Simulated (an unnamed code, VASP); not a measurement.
**Al2RuCN2 in VASP and in the unnamed code**

```xyz
6
Lattice="2.8054 0.0000 0.0000 0.0000 2.8054 0.0000 0.0000 0.0000 8.7506" Properties=species:S:1:pos:R:3 pbc="T T T"
Al    1.4027    0.0000    5.3991
Al    0.0000    1.4027    3.3515
Ru    1.4027    1.4027    0.0000
C     0.0000    0.0000    0.0000
N     1.4027    0.0000    3.3108
N     0.0000    1.4027    5.4398
```

Change from the starting cell: species swapped into the Zr2SiTe2As type (P-4m2, No. 115).

Alike in both runs: task relaxation of cell and atoms; functional PBE; k mesh 14 × 14 × 4; occupations gaussian, width 0.1 eV; no spin polarisation.

|  | VASP | unnamed code |
| --- | --- | --- |
| version | VASP 6.6.1 | unnamed code |
| potentials or method | VASP PAW PBE potentials, release 64 (Al, Ru_pv, C, N) | scalar-relativistic, plane waves, PAW |
| plane-wave cutoff (eV) | 600 | 420 |
| valence electrons in the cell | 34 | 36 |

The unnamed code gave:

| Property | Result |
| --- | --- |
| gap on the k mesh at the Fermi level, each at its own relaxed structure (eV) | none |
| relaxed volume (Å³/atom) | 11.76 |
| relaxed length of the cell vector where the two differ most in proportion (Å) | 8.980 |

Question: Which values does VASP return?

Answer: gap on the k mesh at the Fermi level, each at its own relaxed structure (eV): none; relaxed volume (Å³/atom): 11.67; relaxed length of the cell vector where the two differ most in proportion (Å): 8.918.

A gap of «none» marks a metal or a gap that the smearing closes. VASP's potentials hold 34 valence electrons a cell and the unnamed code's 36, so a difference there can come from the potentials and not from the codes.

Cost of the runs:

- unnamed code: 247 s of wall time on 1 thread of an Intel Xeon at 2.5 GHz (Skylake/Cascade Lake), started by `dft run input.yaml --threads 1 --pin off --max-ram 2560MiB --backend cpu --events-out ev --progress --plain --runs-dir out`.

Each run was timed once on a host shared with other jobs, which can slow it. The unnamed code's time covers its whole relaxation, of 7 steps. The unnamed code was a development build.
